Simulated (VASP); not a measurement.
A run of VASP 6.6.1 is set up as follows.

INCAR

```
ALGO = Normal
EDIFF = 1E-8
ENCUT = 520
GGA = PE
ISIF = 2
ISMEAR = -1
LASPH = True
LCHARG = False
LEFG = True
LREAL = False
LWAVE = False
NBANDS = 12
NELM = 80
PREC = Accurate
SIGMA = 0.03
```

KPOINTS

```
k-points
0
Gamma
  20 20 20
```

The input POSCAR:

```
Cu
1.0
    0.0000000000      1.8269037719      1.8269037719
    1.8269037719      0.0000000000      1.8269037719
    1.8269037719      1.8269037719      0.0000000000
Cu
1
Direct
    0.0000000000      0.0000000000      0.0000000000
```

Potentials or basis: VASP PAW PBE potentials, release 64 (Cu).

Run with:

```console
$ cat potpaw_PBE.64/Cu/POTCAR > POTCAR
$ mpirun -np 1 vasp_std > vasp.out
```

What does it give for the pressure?

-2.1 GPa.

Estimate the band gap on the k mesh.

zero (an odd number of electrons rules out a gap without spin polarisation).

The VASP run behind this needed 50 s on one MPI rank of Intel Xeon 8259CL. The host was shared with other jobs.
